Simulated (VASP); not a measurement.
# Al16N15O (a cell with a defect) in VASP: relaxation of the atoms with PBE

Aim: the relaxation of the atoms of Al16N15O (a cell with a defect) with PBE.

Everything below comes from runs of VASP 6.6.1. Logs are shortened: lines on timing, memory, paths and dates and some standing lists are left out, and cuts for length are marked.

### Step 1. The cell of the first run

The cell holds a defect, 32 atoms: a = 6.260 Å, b = 6.260 Å, c = 10.035 Å, α = 90.00°, β = 90.00°, γ = 120.00°.

### Step 2. Relaxation of the atoms, PBE, collinear spin

Contents of INCAR:

```
SYSTEM = Al16N15O
PREC = Accurate ; ENCUT = 520
EDIFF = 1E-6 ; ISMEAR = 0
SIGMA = 0.01 ; LREAL = Auto
LASPH = .TRUE. ; NELM = 150
ALGO = Normal ; ISIF = 2
LWAVE = .FALSE. ; LCHARG = .FALSE.
ISPIN = 2 ; MAGMOM = 0 0 0 0 0 0 0 0 0 0.03 0.01 0 0 0.04 0 0 0.05 0 0 0.01 0.03 0.01 0 0.01 0 0 0 0.04 0 0 0.04 0.09
LORBIT = 11 ; NUPDOWN = 1.0
GGA = PE ; IBRION = 2
NSW = 100 ; EDIFFG = -0.03
```

Contents of KPOINTS:

```
Automatic mesh
0
Gamma
  1 1 1
  0.25 0.25 0.25
```

Contents of POSCAR:

```
Al16N15O
1.0
    6.2595139100      0.0000000600      0.0000000000
   -3.1297570100      5.4208980300      0.0000000000
    0.0000000000      0.0000000000     10.0348065900
Al N O
16 15 1
Direct
    0.3333333300      0.1666666700      0.2496176900
    0.1666666700      0.3333333300      0.4996176900
    0.3333333300      0.1666666700      0.7496176900
    0.1666666700      0.3333333300      0.9996176900
    0.3333333300      0.6666666700      0.2496176900
    0.1666666700      0.8333333300      0.4996176900
    0.3333333300      0.6666666700      0.7496176900
    0.1666666700      0.8333333300      0.9996176900
    0.8333333300      0.1666666700      0.2496176900
    0.6666666700      0.3333333300      0.4996176900
    0.8333333300      0.1666666700      0.7496176900
    0.6666666700      0.3333333300      0.9996176900
    0.8333333300      0.6666666700      0.2496176900
    0.6666666700      0.8333333300      0.4996176900
    0.8333333300      0.6666666700      0.7496176900
    0.6666666700      0.8333333300      0.9996176900
    0.3333333300      0.1666666700      0.4403823100
    0.1666666700      0.3333333300      0.1903823100
    0.3333333300      0.1666666700      0.9403823100
    0.1666666700      0.3333333300      0.6903823100
    0.3333333300      0.6666666700      0.4403823100
    0.1666666700      0.8333333300      0.1903823100
    0.3333333300      0.6666666700      0.9403823100
    0.1666666700      0.8333333300      0.6903823100
    0.8333333300      0.1666666700      0.4403823100
    0.6666666700      0.3333333300      0.1903823100
    0.8333333300      0.1666666700      0.9403823100
    0.6666666700      0.3333333300      0.6903823100
    0.6666666700      0.8333333300      0.1903823100
    0.8333333300      0.6666666700      0.9403823100
    0.6666666700      0.8333333300      0.6903823100
    0.8333333300      0.6666666700      0.4403823100
```

Potentials or basis: VASP PAW PBE potentials, release 64 (Al, N, O).

Started as:

```console
> cat potpaw_PBE.64/Al/POTCAR potpaw_PBE.64/N/POTCAR potpaw_PBE.64/O/POTCAR > POTCAR
> mpirun -np 1 vasp_std > vasp.out
```

OUTCAR:

```text
SYSTEM = Al16N15O
   PREC = Accurate
   ENCUT = 520
   EDIFF = 1E-6
   ISMEAR = 0
   LREAL = Auto
   LASPH = .TRUE.
   NELM = 150
   ISIF = 2
   ISPIN = 2
   LORBIT = 11
   NUPDOWN = 1.0
   GGA = PE
   IBRION = 2
   NSW = 100
   EDIFFG = -0.03

 ion  position               nearest neighbor table
   1  0.333  0.167  0.250-  18 1.90  26 1.90  22 1.90  17 1.91   2 3.09   4 3.09  10 3.09  12 3.09
                             6 3.09   8 3.09  13 3.13  13 3.13   9 3.13   9 3.13   5 3.13   5 3.13
   2  0.167  0.333  0.500-  17 1.90  25 1.90  21 1.90  20 1.91   1 3.09   3 3.09   9 3.09  11 3.09
                             5 3.09   7 3.09  14 3.13  14 3.13  10 3.13  10 3.13   6 3.13   6 3.13
   3  0.333  0.167  0.750-  20 1.90  28 1.90  24 1.90  19 1.91   2 3.09   4 3.09  10 3.09  12 3.09
                             6 3.09   8 3.09  15 3.13  15 3.13  11 3.13  11 3.13   7 3.13   7 3.13
   4  0.167  0.333  1.000-  19 1.90  27 1.90  23 1.90  18 1.91   1 3.09   3 3.09   9 3.09  11 3.09
                             5 3.09   7 3.09  16 3.13  16 3.13  12 3.13  12 3.13   8 3.13   8 3.13
   5  0.333  0.667  0.250-  22 1.90  29 1.90  18 1.90  21 1.91   6 3.09   8 3.09  14 3.09  16 3.09
                             2 3.09   4 3.09   9 3.13   9 3.13  13 3.13  13 3.13   1 3.13   1 3.13
   6  0.167  0.833  0.500-  21 1.90  32 1.90  17 1.90  24 1.91   5 3.09   7 3.09  13 3.09  15 3.09
                             1 3.09   3 3.09  10 3.13  10 3.13  14 3.13  14 3.13   2 3.13   2 3.13
   7  0.333  0.667  0.750-  24 1.90  31 1.90  20 1.90  23 1.91   6 3.09   8 3.09  14 3.09  16 3.09
                             2 3.09   4 3.09  11 3.13  11 3.13  15 3.13  15 3.13   3 3.13   3 3.13
   8  0.167  0.833  1.000-  23 1.90  30 1.90  19 1.90  22 1.91   5 3.09   7 3.09  13 3.09  15 3.09
                             1 3.09   3 3.09  12 3.13  12 3.13  16 3.13  16 3.13   4 3.13   4 3.13
   9  0.833  0.167  0.250-  26 1.90  18 1.90  29 1.90  25 1.91  10 3.09  12 3.09   2 3.09   4 3.09
[... 17 lines left out ...]
  19  0.333  0.167  0.940-   4 1.90  12 1.90   8 1.90   3 1.91
  20  0.167  0.333  0.690-   3 1.90  11 1.90   7 1.90   2 1.91
  21  0.333  0.667  0.440-   6 1.90  14 1.90   2 1.90   5 1.91
  22  0.167  0.833  0.190-   5 1.90  13 1.90   1 1.90   8 1.91
[... 8 lines left out ...]
  31  0.667  0.833  0.690-  15 1.90   7 1.90  11 1.90  14 1.91
  32  0.833  0.667  0.440-  14 1.90   6 1.90  10 1.90  13 1.91

  LATTYP: Found a hexagonal cell.
 ALAT       =     6.2595139100
 C/A-ratio  =     1.6031287308

  Lattice vectors:

 A1 = (   6.2595139100,   0.0000000600,   0.0000000000)
 A2 = (  -3.1297570100,   5.4208980300,   0.0000000000)
 A3 = (   0.0000000000,   0.0000000000,  10.0348065900)

Analysis of symmetry for initial positions (statically):
=====================================================================
 Subroutine PRICEL returns:
 Original cell was already a primitive cell.

 Routine SETGRP: Setting up the symmetry group for a
 hexagonal supercell.

 Subroutine GETGRP returns: Found  6 space group operations
 (whereof  2 operations were pure point group operations)
 out of a pool of 24 trial point group operations.

The static configuration has the point symmetry C_1h.
 The point group associated with its full space group is C_3v.

Analysis of symmetry for dynamics (positions and initial velocities):
=====================================================================
 Subroutine PRICEL returns:
 Original cell was already a primitive cell.

 Routine SETGRP: Setting up the symmetry group for a
 hexagonal supercell.

 Subroutine GETGRP returns: Found  6 space group operations
 (whereof  2 operations were pure point group operations)
 out of a pool of 24 trial point group operations.

The dynamic configuration has the point symmetry C_1h.
 The point group associated with its full space group is C_3v.

Analysis of structural, dynamic, and magnetic symmetry:
=====================================================================
 Subroutine PRICEL returns:
 Original cell was already a primitive cell.

 Routine SETGRP: Setting up the symmetry group for a
 hexagonal supercell.

 Subroutine GETGRP returns: Found  1 space group operations
 (whereof  1 operations were pure point group operations)
 out of a pool of 24 trial point group operations.

The overall configuration has the point symmetry C_1 .

 Subroutine INISYM returns: Found  1 space group operations
 (whereof  1 operations are pure point group operations),
 and found     1 'primitive' translations

----------------------------------------------------------------------------------------

                                     Primitive cell

  volume of cell :     340.5029

  direct lattice vectors                    reciprocal lattice vectors
     6.259513910  0.000000060  0.000000000     0.159756813  0.092235641  0.000000000
[... 128 lines left out ...]
   LREAL  =      T    real-space projection
   EDIFFG = -.3E-01   stopping-criterion for IOM
   NSW    =    100    number of steps for IOM
   IBRION =      2    ionic relax: 0-MD 1-quasi-New 2-CG
   NFREE  =      1    steps in history (QN), initial steepest desc. (CG)
   ISIF   =      2    stress and relaxation
   ISYM   =      2    0-nonsym 1-usesym 2-fastsym
   POTIM  = 0.5000    time-step for ionic-motion
   TEBEG  =    0.0;   TEEND  =   0.0 temperature during run
   PSTRESS=    0.0 pullay stress
   NELECT =     129.0000    total number of electrons
   NUPDOWN=       1.0000    fix difference up-down
   EMIN   =  10.00;   EMAX   =-10.00  energy-range for DOS
   EFERMI =   0.00;   METHOD = LEGACY
   ISMEAR =     0;   SIGMA  =   0.01  broadening in eV -4-tet -1-fermi 0-gaus
   EFERMI_NEDOS =   21; number of points for ismear=-14 and -15
   IALGO  =     38    algorithm
   IMIX   =      4    mixing-type and parameters
     AMIX     =   0.40;   BMIX     =  1.00
     AMIX_MAG =   1.60;   BMIX_MAG =  1.00
  volume/ion in A,a.u.               =      10.64        71.81
  Fermi-wavevector in a.u.,A,eV,Ry     =   1.184580  2.238532 19.092105  1.403230
  Thomas-Fermi vector in A             =   2.320791
   LORBIT       =     11    0 simple, 1 ext, 2 COOP (PROOUT), +10 PAW based schemes
   GGA     = PE    functional components
   LHFCALC =     F    Hartree Fock is set to
   AEXX    =    0.0000 exact exchange contribution
   IVDW    =     0    specifies the selected vdW correction
   LEPSILON=     F    determine dielectric tensor
   LRPA    =     F    only Hartree local field effects (RPA)
 conjugate gradient relaxation of ions
 spin polarized calculation
 Gauss-broadening in eV      SIGMA  =   0.01
  energy-cutoff  :      520.00
  volume of cell :      340.50
 maximum number of plane-waves:      9148
 NGX is ok and might be reduce to    48
   NGX = 23   NGY = 23   NGZ = 37

--------------------------------------- Ionic step        1  -------------------------------------------

 number of electron     128.9999978 magnetization       1.0000381

 Free energy of the ion-electron system (eV)
  ---------------------------------------------------
  ext. energy  EPLUGINS =         0.00000000
  ---------------------------------------------------
  free energy    TOTEN  =      -236.91957169 eV

  energy without entropy =     -236.91957169  energy(sigma->0) =     -236.91957169

------------------------ aborting loop because EDIFF is reached ----------------------------------------

  FORCE on cell =-STRESS in cart. coord.  units (eV):
  Direction    XX          YY          ZZ          XY          YZ          ZX
  --------------------------------------------------------------------------------------
  -------------------------------------------------------------------------------------
  Total       -0.3030407     -0.3030053      8.4475369     -0.0000178      0.0000095      0.0000106
  in kB       -1.4259053     -1.4257390     39.7484158     -0.0000840      0.0000447      0.0000499
  external PRESSURE =      12.2989238 kB  Pullay stress =       0.0000000 kB
[... 179 lines left out ...]
  FREE ENERGIE OF THE ION-ELECTRON SYSTEM (eV)
  ---------------------------------------------------
  free  energy   TOTEN  =      -237.0268493672 eV

  energy  without entropy=     -237.0268493672  energy(sigma->0) =     -237.02684937

[... ionic steps 4 to 12 ...]

--------------------------------------- Ionic step       13  -------------------------------------------

 number of electron     128.9999995 magnetization       1.0000000

------------------------ aborting loop because EDIFF is reached ----------------------------------------
[... 127 lines left out ...]
--------------------------------------- Ionic step       15  -------------------------------------------

 number of electron     128.9999994 magnetization       1.0000000

 Free energy of the ion-electron system (eV)
  ---------------------------------------------------
  ext. energy  EPLUGINS =         0.00000000
  ---------------------------------------------------
  free energy    TOTEN  =      -237.16572389 eV

  energy without entropy =     -237.16572389  energy(sigma->0) =     -237.16572389

 E-fermi :   5.5973     XC(G=0): -10.8498

 val. band max:       10.3550121175   @ k =   0.5000  -0.2500   0.2500
 cond. band min:      10.9816679775   @ k =  -0.2500   0.5000   0.2500
 fundamental gap:      0.6266558600
 Fermi energy:        10.4548754622

 spin component 1

 k-point     1 :       0.2500    0.2500    0.2500
  band No.  band energies     occupation
      1     -12.6482      1.00000
      2      -8.4875      1.00000
      3      -8.0967      1.00000
      4      -7.9262      1.00000
      5      -7.8041      1.00000
      6      -7.5880      1.00000
[... 463 lines left out ...]
     75      12.7690      0.00000
     76      12.9388      0.00000
 Fermi energy:         5.5972677597

 spin component 2

 k-point     1 :       0.2500    0.2500    0.2500
  band No.  band energies     occupation
      1     -12.4873      1.00000
      2      -8.4673      1.00000
      3      -8.0679      1.00000
      4      -7.9059      1.00000
      5      -7.7861      1.00000
      6      -7.5639      1.00000
[... 463 lines left out ...]
     75      12.8650      0.00000
     76      13.0079      0.00000
 [bands above 76 left out]

------------------------ aborting loop because EDIFF is reached ----------------------------------------

  FORCE on cell =-STRESS in cart. coord.  units (eV):
  Direction    XX          YY          ZZ          XY          YZ          ZX
  --------------------------------------------------------------------------------------
  -------------------------------------------------------------------------------------
  Total       -2.9232580     -2.9232704     11.2666156      0.0000084      0.0003469      0.0003390
  in kB      -13.7548819    -13.7549403     53.0131005      0.0000397      0.0016322      0.0015953
  external PRESSURE =       8.5010928 kB  Pullay stress =       0.0000000 kB
[... 47 lines left out ...]
  FREE ENERGIE OF THE ION-ELECTRON SYSTEM (eV)
  ---------------------------------------------------
  free  energy   TOTEN  =      -237.1657238882 eV

  energy  without entropy=     -237.1657238882  energy(sigma->0) =     -237.16572389

 reached required accuracy - stopping structural energy minimisation

 total charge

# of ion       s       p       d       tot
------------------------------------------
    1        0.373   0.428   0.000   0.801
    2        0.369   0.420   0.000   0.789
    3        0.375   0.438   0.000   0.813
    4        0.375   0.434   0.000   0.809
    5        0.373   0.428   0.000   0.801
    6        0.365   0.401   0.000   0.766
[... 24 lines left out ...]
   31        1.237   2.609   0.000   3.846
   32        1.586   3.519   0.000   5.105
--------------------------------------------------
tot         26.010  49.500   0.000  75.510

 magnetization (x)

# of ion       s       p       d       tot
------------------------------------------
    1       -0.000   0.000   0.000  -0.000
    2       -0.000   0.001   0.000   0.001
    3        0.001   0.004   0.000   0.005
    4        0.000   0.000   0.000   0.001
    5       -0.000   0.000   0.000  -0.000
    6        0.011   0.019   0.000   0.030
[... 24 lines left out ...]
   31        0.010   0.026   0.000   0.036
   32        0.040   0.046   0.000   0.085
--------------------------------------------------
tot          0.128   0.267   0.000   0.396
```

Run time: 1.9 h. Hardware: 1 thread of Oxide Virtual Turin-like, shared host; peak memory 0.69 GiB.

Results:

```
Free energy                                           : -237.1657 eV
Energy gained by relaxing                             : 7.7 meV/atom
Ionic steps                                           : 15
Pressure after relaxing                               : 0.9 GPa
Largest force after relaxing                          : 0.020 eV/Å
Net moment                                            : 1.00 μB per cell
Site moments                                          : Al -0.00, +0.00, +0.01, +0.03 (each value once); N +0.02, +0.00, +0.04, -0.00 (each value once); O +0.09 μB
Valence electrons inside the program's atomic spheres : Al 0.80, 0.79, 0.81, 0.77, 0.82 (each value once); N 3.83, 3.84, 3.85 (each value once); O 5.11
```

Forces in eV/Å, atoms in the order of the input:
```
Al   0.001 -0.001  0.002
Al   0.000  0.000 -0.008
Al   0.002 -0.001  0.002
Al   0.000  0.000  0.007
Al   0.000  0.002  0.002
Al  -0.008 -0.005 -0.002
Al   0.000  0.002  0.002
Al   0.006  0.003 -0.007
Al  -0.001 -0.001  0.002
Al   0.000  0.010 -0.002
Al  -0.002 -0.001  0.002
Al   0.000 -0.006 -0.007
Al   0.000  0.000 -0.017
Al   0.008 -0.005 -0.002
Al   0.000  0.000  0.014
Al  -0.006  0.003 -0.007
N    0.001  0.000  0.000
N    0.000  0.000  0.002
N   -0.005  0.003  0.000
N    0.000  0.000 -0.002
N    0.000  0.001  0.000
N   -0.001  0.000 -0.008
N    0.000 -0.005  0.000
N   -0.002 -0.001  0.007
N   -0.001  0.000  0.000
N    0.000  0.001 -0.008
N    0.005  0.003  0.000
N    0.000  0.003  0.007
N    0.001  0.000 -0.008
N    0.000  0.000  0.020
N    0.002 -0.001  0.007
O    0.000  0.000  0.002
```

Stress tensor (GPa, compression positive):
```
-1.38  0.00  0.00
 0.00 -1.38  0.00
 0.00  0.00  5.30
```

Step by step:
```tsv
step	energy change (eV)	largest force (eV/Å)	pressure (GPa)
1	0.0000	0.9877	1.23
2	-0.1071	0.6156	0.89
3	-0.1073	0.6190	0.86
4	-0.1424	0.5537	0.85
5	-0.1708	0.4360	0.94
6	-0.1915	0.4091	0.97
7	-0.2251	0.2700	0.95
8	-0.2256	0.3117	0.94
9	-0.2369	0.1462	0.91
10	-0.2413	0.1175	0.87
11	-0.2436	0.0700	0.86
12	-0.2448	0.0587	0.85
13	-0.2458	0.0312	0.85
14	-0.2459	0.0361	0.85
15	-0.2462	0.0202	0.85
```

Final structure:
```xyz
32
Lattice="6.2595 0.0000 0.0000 -3.1298 5.4209 0.0000 0.0000 0.0000 10.0348" Properties=species:S:1:pos:R:3 pbc="T T T"
Al    1.5672    0.9021    2.5122
Al    0.0000    1.8070    5.0385
Al    1.5614    0.9055    7.5579
Al    0.0000    1.8070    0.0228
Al    0.0000    3.6167    2.5122
Al   -1.5676    4.5158    5.0648
Al    0.0000    3.6100    7.5579
Al   -1.5604    4.5200   10.0151
Al    4.6923    0.9021    2.5122
Al    3.1298    1.8101    5.0647
Al    4.6981    0.9055    7.5579
Al    3.1298    1.8018   10.0151
Al    3.1298    3.6139    2.3517
Al    1.5676    4.5158    5.0647
Al    3.1298    3.6139    7.4812
Al    1.5604    4.5200   10.0151
N     1.5749    0.8977    4.4171
N     0.0000    1.8070    1.9248
N     1.5562    0.9085    9.4525
N     0.0000    1.8070    6.9444
N     0.0000    3.6255    4.4171
N    -1.5539    4.5237    1.8889
N     0.0000    3.6040    9.4525
N    -1.5402    4.5317    6.9694
N     4.6846    0.8977    4.4171
N     3.1298    1.7943    1.8889
N     4.7033    0.9085    9.4525
N     3.1298    1.7785    6.9694
N     1.5539    4.5237    1.8889
N     3.1298    3.6139    9.4273
N     1.5402    4.5316    6.9694
O     3.1297    3.6139    4.2037
```

Caveat: the k points lie up to 0.58 Å⁻¹ apart; the total moment is fixed, so each spin has its own Fermi level and the state may be an excited one.
